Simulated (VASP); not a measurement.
# Cd3Pd (P1) in VASP: a series of runs, part 2 of 2

VASP 6.6.1. Earlier steps stand in the parts before.

### Step 5. Single point, LDA

File INCAR:

```
PREC = Accurate
ENCUT = 520
EDIFF = 1E-6
ISMEAR = 1
SIGMA = 0.1
LREAL = False
LASPH = True
NELM = 80
ALGO = Normal
ISIF = 2
LWAVE = False
LCHARG = True
GGA = CA
LELF = True
LVHAR = True
NBANDS = 31
```

File KPOINTS:

```
Automatic mesh
0
Gamma
  4 4 4
```

File POSCAR:

```
Cd3Pd
1.0
    4.2756400000      0.0201900000      0.0259700000
    0.0201900000      4.1730800000      0.0134200000
    0.0259700000      0.0134200000      4.1940300000
Cd Pd
3 1
Direct
    0.9788780318      0.5300557751      0.5107821570
    0.4968800000      0.0185300000      0.5352900000
    0.4881100000      0.5065700000      0.9662900000
    0.9595000000      0.0200600000      0.9918600000
```

Potentials or basis: VASP PAW LDA potentials, release 64 (Cd, Pd).

Command:

```console
$ cat potpaw_LDA.64/Cd/POTCAR potpaw_LDA.64/Pd/POTCAR > POTCAR
$ mpirun -np 1 vasp_std > vasp.out
```

OUTCAR:

```text
PREC = Accurate
   ENCUT = 520
   EDIFF = 1E-6
   ISMEAR = 1
   LREAL = False
   LASPH = True
   NELM = 80
   ISIF = 2
   GGA = CA

 ion  position               nearest neighbor table
   1  0.979  0.530  0.511-   3 2.82   4 2.88   2 2.89   3 2.91   4 2.92   4 2.98   2 2.98   2 3.03
                             4 3.06   2 3.06   3 3.12   3 3.14
   2  0.497  0.019  0.535-   3 2.73   4 2.77   3 2.79   1 2.89   4 2.97   1 2.98   4 3.00   1 3.03
                             1 3.06   3 3.13   3 3.21   4 3.26
   3  0.488  0.507  0.966-   2 2.73   2 2.79   1 2.82   4 2.85   1 2.91   4 2.96   4 3.05   4 3.10
                             1 3.12   2 3.13   1 3.14   2 3.21
   4  0.959  0.020  0.992-   2 2.77   3 2.85   1 2.88   1 2.92   3 2.96   2 2.97   1 2.98   2 3.00
                             3 3.05   1 3.06   3 3.10   2 3.26

  LATTYP: Found a triclinic cell.
 ALAT       =     7.2616399716
 B/A-ratio  =     1.2863848350
 C/A-ratio  =     0.5775736460
 COS(alpha) =     0.0001376679
 COS(beta)  =     0.5740467102
 COS(gamma) =     0.7755110440

  Lattice vectors:

 A1 = (   4.2294800000,  -4.1663100000,  -4.1814800000)
 A2 = (   4.2352600000,  -8.3259700000,  -0.0008700000)
 A3 = (  -0.0259700000,  -0.0134200000,  -4.1940300000)

Analysis of symmetry for initial positions (statically):
=====================================================================
 Subroutine PRICEL returns:
 Original cell was already a primitive cell.

 Routine SETGRP: Setting up the symmetry group for a
 triclinic supercell.

 Subroutine GETGRP returns: Found  1 space group operations
 (whereof  1 operations were pure point group operations)
 out of a pool of  2 trial point group operations.

The static configuration has the point symmetry C_1 .

Analysis of symmetry for dynamics (positions and initial velocities):
=====================================================================
 Subroutine PRICEL returns:
 Original cell was already a primitive cell.

 Routine SETGRP: Setting up the symmetry group for a
 triclinic supercell.

 Subroutine GETGRP returns: Found  1 space group operations
 (whereof  1 operations were pure point group operations)
 out of a pool of  2 trial point group operations.

The dynamic configuration has the point symmetry C_1 .

 Subroutine INISYM returns: Found  1 space group operations
 (whereof  1 operations are pure point group operations),
 and found     1 'primitive' translations

----------------------------------------------------------------------------------------

                                     Primitive cell

  volume of cell :      74.8271

  direct lattice vectors                    reciprocal lattice vectors
     4.275640000  0.020190000  0.025970000     0.233897211 -0.001126985 -0.001444717
     0.020190000  4.173080000  0.013420000    -0.001126985  0.239639056 -0.000759815
     0.025970000  0.013420000  4.194030000    -0.001444717 -0.000759815  0.238445532

  length of vectors
     4.275766538  4.173150419  4.194131874     0.233904388  0.239642910  0.238451120

  position of ions in fractional coordinates (direct lattice)
     0.978878032  0.530055775  0.510782157
     0.496880000  0.018530000  0.535290000
     0.488110000  0.506570000  0.966290000
     0.959500000  0.020060000  0.991860000

  ion indices of the primitive-cell ions
[... 23 lines left out ...]

  Shift w.r.t. Gamma in fractional coordinates (k-lattice)
     0.000000000  0.000000000  0.000000000

 Subroutine IBZKPT returns following result:
 ===========================================

 Found     36 irreducible k-points:

 Following reciprocal coordinates:
            Coordinates               Weight
  0.000000  0.000000  0.000000      1.000000
  0.250000 -0.000000 -0.000000      2.000000
  0.500000 -0.000000 -0.000000      1.000000
  0.000000  0.250000  0.000000      2.000000
  0.250000  0.250000  0.000000      2.000000
  0.500000  0.250000 -0.000000      2.000000
[... 16 lines left out ...]
  0.000000 -0.250000  0.250000      2.000000
  0.250000 -0.250000  0.250000      2.000000
 [... further k-points ...]
   k-points           NKPTS =     36   k-points in BZ     NKDIM =     36   number of bands    NBANDS=     31
   number of dos      NEDOS =    301   number of ions     NIONS =      4
   total plane-waves  NPLWV =  32768
   dimension x,y,z NGX =    32 NGY =   32 NGZ =   32
   dimension x,y,z NGXF=    64 NGYF=   64 NGZF=   64
   ions per type =               3   1
   NGX,Y,Z   is equivalent  to a cutoff of  12.44, 12.75, 12.68 a.u.
   NGXF,Y,Z  is equivalent  to a cutoff of  24.88, 25.50, 25.37 a.u.
 SYSTEM =  unknown system
   PREC   = accura    normal or accurate (medium, high low for compatibility)
   ISTART =      0    job   : 0-new  1-cont  2-samecut
   ICHARG =      2    charge: 1-file 2-atom 10-const
   ISPIN  =      1    spin polarized calculation?
   LNONCOLLINEAR =      F non collinear calculations
   LSORBIT =      F    spin-orbit coupling
   LASPH  =      T    aspherical Exc in radial PAW
   ENCUT  =  520.0 eV  38.22 Ry    6.18 a.u.   7.95  7.76  7.80*2*pi/ulx,y,z
   NELM   =     80;   NELMIN=  2; NELMDL= -5     # of ELM steps
   EDIFF  = 0.1E-05   stopping-criterion for ELM
   LREAL  =      F    real-space projection
   EDIFFG = 0.1E-04   stopping-criterion for IOM
   NSW    =      0    number of steps for IOM
   IBRION =     -1    ionic relax: 0-MD 1-quasi-New 2-CG
   NFREE  =      0    steps in history (QN), initial steepest desc. (CG)
   ISIF   =      2    stress and relaxation
   ISYM   =      2    0-nonsym 1-usesym 2-fastsym
   POTIM  = 0.5000    time-step for ionic-motion
   TEBEG  =    0.0;   TEEND  =   0.0 temperature during run
   PSTRESS=    0.0 pullay stress
   NELECT =      46.0000    total number of electrons
   NUPDOWN=      -1.0000    fix difference up-down
   EMIN   =  10.00;   EMAX   =-10.00  energy-range for DOS
   EFERMI =   0.00;   METHOD = LEGACY
   ISMEAR =     1;   SIGMA  =   0.10  broadening in eV -4-tet -1-fermi 0-gaus
   EFERMI_NEDOS =   21; number of points for ismear=-14 and -15
   IALGO  =     38    algorithm
   IMIX   =      4    mixing-type and parameters
     AMIX     =   0.40;   BMIX     =  1.00
     AMIX_MAG =   1.60;   BMIX_MAG =  1.00
  volume/ion in A,a.u.               =      18.71       126.24
  Fermi-wavevector in a.u.,A,eV,Ry     =   1.392006  2.630510 26.363758  1.937682
  Thomas-Fermi vector in A             =   2.515791
   LORBIT       =      0    0 simple, 1 ext, 2 COOP (PROOUT), +10 PAW based schemes
   GGA     = CA    functional components
   LHFCALC =     F    Hartree Fock is set to
   AEXX    =    0.0000 exact exchange contribution
   IVDW    =     0    specifies the selected vdW correction
   LEPSILON=     F    determine dielectric tensor
   LRPA    =     F    only Hartree local field effects (RPA)
 non-spin polarized calculation
 Methfessel and Paxton  Order N= 1 SIGMA  =   0.10
  energy-cutoff  :      520.00
  volume of cell :       74.83
 maximum number of plane-waves:      2027
   NGX = 15   NGY = 15   NGZ = 15

 number of electron      46.0000003 magnetization

 Free energy of the ion-electron system (eV)
  ---------------------------------------------------
  ext. energy  EPLUGINS =         0.00000000
  ---------------------------------------------------
  free energy    TOTEN  =       -11.67233882 eV

  energy without entropy =      -11.67026519  energy(sigma->0) =      -11.67164761

 E-fermi :   4.4641     XC(G=0): -12.1289

 val. band max:        4.4245918608   @ k =   0.5000   0.2500   0.2500
 cond. band min:       4.4945569467   @ k =   0.2500   0.5000  -0.0000
 fundamental gap:      0.0699650859
 Fermi energy:         4.4640718089

 k-point     1 :       0.0000    0.0000    0.0000
  band No.  band energies     occupation
      1      -5.7450      2.00000
      2      -5.5632      2.00000
      3      -5.4860      2.00000
      4      -5.4567      2.00000
      5      -5.2222      2.00000
      6      -5.1094      2.00000
[... 805 lines left out ...]
     30      13.0738      0.00000
     31      13.5155      0.00000

 [... further k-points ...]
[... 5 lines left out ...]
  --------------------------------------------------------------------------------------
  -------------------------------------------------------------------------------------
  Total       -2.3160484     -1.8931950     -1.9362221     -0.2477624      0.1180007      0.2003872
  in kB      -49.5906136    -40.5365885    -41.4578729     -5.3050222      2.5265987      4.2906381
  external PRESSURE =     -43.8616917 kB  Pullay stress =       0.0000000 kB

 VOLUME and BASIS-vectors are now :
 -----------------------------------------------------------------------------
  energy-cutoff  :      520.00
  volume of cell :       74.83
      direct lattice vectors                 reciprocal lattice vectors
     4.275640000  0.020190000  0.025970000     0.233897211 -0.001126985 -0.001444717
     0.020190000  4.173080000  0.013420000    -0.001126985  0.239639056 -0.000759815
     0.025970000  0.013420000  4.194030000    -0.001444717 -0.000759815  0.238445532

 POSITION                                       TOTAL-FORCE (eV/Angst)
 -----------------------------------------------------------------------------------
      4.20930      2.23858      2.17477         0.378497     -0.139960     -0.552343
      2.13876      0.09454      2.25817        -0.417573     -0.046238     -1.019343
      2.12230      2.13678      4.07212        -0.338606      0.222123      1.165976
      4.12864      0.11640      4.18508         0.377682     -0.035924      0.405709
 -----------------------------------------------------------------------------------
    total drift:                                0.000035     -0.000357     -0.000257

  FREE ENERGIE OF THE ION-ELECTRON SYSTEM (eV)
  ---------------------------------------------------
  free  energy   TOTEN  =       -11.6723388155 eV

  energy  without entropy=      -11.6702651854  energy(sigma->0) =      -11.67164761
```

OSZICAR:

```text
N       E                     dE             d eps       ncg     rms          rms(c)
DAV:   1     0.376546636358E+03    0.37655E+03   -0.24090E+04  2232   0.150E+03
DAV:   2    -0.159356356975E+01   -0.37814E+03   -0.35952E+03  2337   0.401E+02
DAV:   3    -0.122549919303E+02   -0.10661E+02   -0.10610E+02  2512   0.795E+01
DAV:   4    -0.123075805577E+02   -0.52589E-01   -0.52575E-01  2449   0.495E+00
DAV:   5    -0.123082912387E+02   -0.71068E-03   -0.71067E-03  2638   0.625E-01    0.853E+00
DAV:   6    -0.117750466334E+02    0.53324E+00   -0.15128E+00  2529   0.135E+01    0.749E+00
DAV:   7    -0.117068846985E+02    0.68162E-01   -0.43358E-01  2337   0.429E+00    0.388E+00
DAV:   8    -0.116762048512E+02    0.30680E-01   -0.96856E-02  2484   0.236E+00    0.145E+00
DAV:   9    -0.116724040588E+02    0.38008E-02   -0.16425E-02  2456   0.129E+00    0.117E-01
DAV:  10    -0.116723463704E+02    0.57688E-04   -0.41359E-04  2512   0.125E-01    0.628E-02
DAV:  11    -0.116723392224E+02    0.71480E-05   -0.55480E-05  2484   0.536E-02    0.148E-02
DAV:  12    -0.116723388155E+02    0.40685E-06   -0.36232E-06  2143   0.143E-02
   1 F= -.11672339E+02 E0= -.11671648E+02  d E =-.207363E-02
```

Run time: 24 s. Hardware: 1 thread of Intel Xeon 6975P-C (Granite Rapids), shared host; peak memory 0.19 GiB.

What came out:

```
Free energy            : -11.6723 eV
Pressure               : -4.4 GPa
Largest force          : 1.234 eV/Å
Band gap on the k mesh : zero (bands 23 and 24 overlap by 4.83 eV)
```

Forces in eV/Å, atoms in the order of the input:
```
Cd   0.378 -0.140 -0.552
Cd  -0.418 -0.046 -1.019
Cd  -0.339  0.222  1.166
Pd   0.378 -0.036  0.406
```

Levels at points of the mesh, in eV from the Fermi level:
```tsv
k point	band 19	band 20	band 21	band 22	band 23	band 24	band 25	band 26	band 27	band 28
(0.00, 0.00, 0.00)	-2.33	-2.32	-2.29	-0.46	-0.13	-0.10	3.21	3.52	4.10	7.74
(0.50, 0.00, 0.00)	-3.01	-2.98	-2.36	-2.31	3.12	3.22	3.31	3.75	3.81	5.01
(0.00, 0.50, 0.00)	-3.07	-3.03	-2.35	-2.30	2.96	3.30	3.47	3.52	3.71	4.76
(0.50, 0.50, 0.00)	-3.68	-2.91	-2.81	-2.41	-1.42	-1.24	4.96	5.61	6.01	6.61
(0.00, 0.00, 0.50)	-3.08	-3.01	-2.34	-2.30	2.68	3.09	3.22	3.85	4.23	4.78
(0.50, 0.00, 0.50)	-3.59	-2.91	-2.87	-2.43	-1.43	-1.20	5.28	6.09	6.34	6.42
(0.00, 0.50, 0.50)	-3.43	-2.90	-2.86	-2.38	-1.31	-1.15	5.11	5.65	5.69	5.94
(0.50, 0.50, 0.50)	-2.57	-2.27	-2.26	-1.85	-1.74	-1.70	0.70	0.83	0.89	1.73
```

Caveat: the k points lie up to 0.38 Å⁻¹ apart, too coarse for converged energies and pressures of a metal; forces of over 1 eV/Å act on the atoms, so gaps and moduli don't describe the material at rest.

### Step 6. Single point, LDA

This run uses another cell than the first one, of 18.80 Å³/atom.

File INCAR:

```
PREC     = Accurate       # precision mode
ENCUT    = 520            # plane-wave cutoff, eV
EDIFF    = 1E-6           # SCF threshold, eV
ISMEAR   = 1              # smearing method
SIGMA    = 0.1            # smearing width, eV
LREAL    = False          # projectors in reciprocal space
LASPH    = True           # aspherical terms in the spheres
NELM     = 60             # most SCF steps
ALGO     = Normal         # electronic algorithm
ISIF     = 2              # what is computed and relaxed
LWAVE    = False          # write WAVECAR
LCHARG   = False          # write CHGCAR
NBANDS   = 31             # bands
```

KPOINTS is that of step 5.

File POSCAR:

```
Cd3Pd
1.0
    4.2827542228      0.0202235941      0.0260132114
    0.0202235941      4.1800235735      0.0134423295
    0.0260132114      0.0134423295      4.2010084322
Cd Pd
3 1
Direct
    0.9788600000      0.5338900000      0.5107700000
    0.4968800000      0.0185300000      0.5352900000
    0.4881100000      0.5065700000      0.9662900000
    0.9595000000      0.0200600000      0.9918600000
```

Potentials or basis: VASP PAW LDA potentials, release 64 (Cd, Pd).

Command:

```console
$ cat potpaw_LDA.64/Cd/POTCAR potpaw_LDA.64/Pd/POTCAR > POTCAR
$ mpirun -np 1 vasp_std > vasp.out
```

Wall time 24 s (1 thread of Intel Xeon 6975P-C (Granite Rapids), shared host); peak memory 0.19 GiB.

The run converged. Its results:

| Property | Result |
| --- | --- |
| Free energy | -11.6591 eV |
| Pressure | -4.8 GPa |
| Largest force | 1.203 eV/Å |
| Band gap on the k mesh | zero (bands 23 and 24 overlap by 4.79 eV) |

Forces on the atoms (eV/Å):
```
Cd   0.373 -0.191 -0.536
Cd  -0.408 -0.010 -0.991
Cd  -0.326  0.210  1.139
Pd   0.361 -0.010  0.389
```

Stress tensor (GPa, compression positive):
```
-5.33 -0.54  0.43
-0.54 -4.43  0.29
 0.43  0.29 -4.56
```

Levels at points of the mesh, in eV from the Fermi level:
| k point | band 19 | band 20 | band 21 | band 22 | band 23 | band 24 | band 25 | band 26 | band 27 | band 28 |
| --- | --- | --- | --- | --- | --- | --- | --- | --- | --- | --- |
| (0.00, 0.00, 0.00) | -2.32 | -2.30 | -2.28 | -0.45 | -0.12 | -0.09 | 3.18 | 3.49 | 4.07 | 7.72 |
| (0.50, 0.00, 0.00) | -2.99 | -2.96 | -2.35 | -2.30 | 3.10 | 3.21 | 3.29 | 3.73 | 3.80 | 4.98 |
| (0.00, 0.50, 0.00) | -3.05 | -3.01 | -2.34 | -2.29 | 2.93 | 3.29 | 3.46 | 3.51 | 3.69 | 4.73 |
| (0.50, 0.50, 0.00) | -3.67 | -2.89 | -2.79 | -2.40 | -1.41 | -1.23 | 4.94 | 5.59 | 5.99 | 6.58 |
| (0.00, 0.00, 0.50) | -3.06 | -2.99 | -2.33 | -2.29 | 2.67 | 3.07 | 3.20 | 3.84 | 4.22 | 4.75 |
| (0.50, 0.00, 0.50) | -3.58 | -2.89 | -2.85 | -2.41 | -1.43 | -1.20 | 5.26 | 6.06 | 6.28 | 6.40 |
| (0.00, 0.50, 0.50) | -3.42 | -2.88 | -2.85 | -2.36 | -1.31 | -1.15 | 5.09 | 5.63 | 5.66 | 5.91 |
| (0.50, 0.50, 0.50) | -2.55 | -2.25 | -2.25 | -1.83 | -1.72 | -1.69 | 0.68 | 0.81 | 0.88 | 1.72 |

Caveat: the k points lie up to 0.38 Å⁻¹ apart, too coarse for converged energies and pressures of a metal; forces of over 1 eV/Å act on the atoms, so gaps and moduli don't describe the material at rest.

### Step 7. The runs side by side

| cell | gap on the mesh (eV) | pressure (GPa) | largest force (eV/Å) |
| --- | --- | --- | --- |
| a = 4.276, b = 4.173, c = 4.194 Å, angles 89.6, 89.3, 89.5°, 4 atoms, atomic positions A | none | -4.3 | 1.23 |
| a = 4.276, b = 4.173, c = 4.194 Å, angles 89.6, 89.3, 89.5°, 4 atoms, atomic positions B | none | -4.4 | 1.23 |
| a = 4.276, b = 4.173, c = 4.194 Å, angles 89.6, 89.3, 89.5°, 4 atoms, atomic positions C | none | -4.3 | 1.23 |
| a = 4.276, b = 4.173, c = 4.194 Å, angles 89.6, 89.3, 89.5°, 4 atoms, atomic positions D | none | -4.4 | 1.23 |
| a = 4.283, b = 4.180, c = 4.201 Å, angles 89.6, 89.3, 89.5°, 4 atoms, atomic positions E | none | -4.8 | 1.20 |

Alike in all rows: task single point; level LDA; potentials or basis VASP PAW LDA potentials, release 64 (Cd, Pd); no spin polarisation; k mesh 4 × 4 × 4; cutoff (eV) 520; smearing methfessel-paxton 0.1 eV.

Caveats: all runs use coarse meshes; forces of over 1 eV/Å act on the atoms, so gaps and moduli don't describe the material at rest.

Total energies depend on the potentials used, so only differences within one code and one set of settings carry meaning.

The gap in the log of VASP goes by the Fermi energy; the results here count the filled bands.